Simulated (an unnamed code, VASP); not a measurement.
**One calculation of GaP, two programs**

File INCAR:

```
SYSTEM = GaP
PREC = Accurate
ENCUT = 450
EDIFF = 1E-7
ISMEAR = 0
SIGMA = 0.02
LREAL = .FALSE.
LASPH = .TRUE.
NELM = 120
ALGO = Normal
ISIF = 2
LWAVE = .FALSE.
LCHARG = .FALSE.
GGA = PE
IBRION = 2
NSW = 60
EDIFFG = -0.008
GGA_COMPAT = .FALSE.
NELMIN = 4
KPAR = 4
```

File KPOINTS:

```
regular mesh
0
G
  8 8 6
  0 0 0
```

File POSCAR:

```
GaP
1.0
    2.7525584901      2.7525584901      0.0000000000
   -2.7525584901      2.7525584901      0.0000000000
    0.1167811664      0.1167811664      5.5051169803
Ga P
2 2
Direct
   -0.0013800703      0.0000000000      0.0000222062
    0.4986199297      0.5000000000      0.5000222062
    0.5013800703      0.0000000000      0.7499777938
    0.0013800703      0.5000000000      0.2499777938
```

Input for the unnamed code:

```yaml
crystal:
  lattice:
    - [2.7525584901, 2.7525584901, 0.0]
    - [-2.7525584901, 2.7525584901, 0.0]
    - [0.1167811664, 0.1167811664, 5.5051169803]
  atoms:
    - { symbol: Ga, position: [-0.0013800703, 0.0, 2.22062e-05] }
    - { symbol: Ga, position: [0.4986199297, 0.5, 0.5000222062] }
    - { symbol: P, position: [0.5013800703, 0.0, 0.7499777938] }
    - { symbol: P, position: [0.0013800703, 0.5, 0.2499777938] }
basis:
  ecutwfc: 420
kpoints:
  mp_grid: { grid: [8, 8, 6] }
hamiltonian:
  xc: pbe
scf:
  occupations: { method: gaussian, width: 0.02 }
output:
  forces: true
  stress: true
  eigenvalues: true
relax:
  adjacent_minimum: "off"
  f_tol: 0.008
  max_steps: 40
```

Change from the starting cell: shear of c along a, cell held, atoms relaxed: +3.0 %.

Alike in both runs: task relaxation of the atoms; functional PBE; k mesh 8 × 8 × 6; occupations gaussian, width 0.02 eV; no spin polarisation.

```csv
,VASP,unnamed code
version,VASP 6.6.1,unnamed code
potentials or method,"VASP PAW PBE potentials, release 64 (Ga_d, P)","scalar-relativistic, plane waves, PAW"
plane-wave cutoff (eV),450,420
valence electrons in the cell,36,36
```

|  | VASP | unnamed code | unnamed code less VASP |
| --- | --- | --- | --- |
| gap on the k mesh at the Fermi level, each at its own relaxed structure (eV) | 1.27 | 1.27 | +0.004 |

The unnamed code's warnings: stress scf threshold loose.

Cost of the runs:

- unnamed code: 58 s of wall time on 1 thread of an Arm Neoverse V2, started by `dft run input.yaml --threads 1 --pin off --max-ram 2560MiB --backend cpu --events-out ev --progress --plain --runs-dir out`.

Each run was timed once on a shared host, so it is rough. The unnamed code's time covers its whole relaxation, of 3 steps. The unnamed code was a development build.
